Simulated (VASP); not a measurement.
WSO, 3 atoms in the cell. The cell holds a slab with vacuum, 3 atoms: a = 2.992 Å, b = 2.992 Å, c = 30.212 Å, α = 90.00°, β = 90.00°, γ = 120.00°. 

| Property | Result |
| --- | --- |
| Program | VASP 6.6.1 |
| Task | single point |
| Functional | r2SCAN |
| Potentials or basis | VASP PAW PBE potentials, release 64 (W_sv, O, S) |
| Cutoff | 520 eV |
| k mesh | 12 × 12 × 1 |
| Occupations | fermi-dirac, width 0.02 eV |
| Spin | no spin polarisation |
| Dipole correction | yes |
| Further INCAR settings | ALGO = Normal; EDIFF = 1e-07; NBANDS = 20 |

Potentials or basis: VASP PAW PBE potentials, release 64 (W_sv, O, S).

The run is started by

```sh
$ cat potpaw_PBE.64/W_sv/POTCAR potpaw_PBE.64/O/POTCAR potpaw_PBE.64/S/POTCAR > POTCAR
$ cp INCAR.step1 INCAR
$ mpirun -np 1 vasp_std > vasp.out
$ cp INCAR.step2 INCAR
$ mpirun -np 1 vasp_std > vasp.out
```

Hardware: 1 thread of Intel Xeon 8259CL, on a shared host.

Problem. How long does it take, and how much memory?

Solution. Wall time 16 min on 1 thread of Intel Xeon 8259CL, with other jobs on the host, peak memory 0.46 GiB. Counts: k points 19.
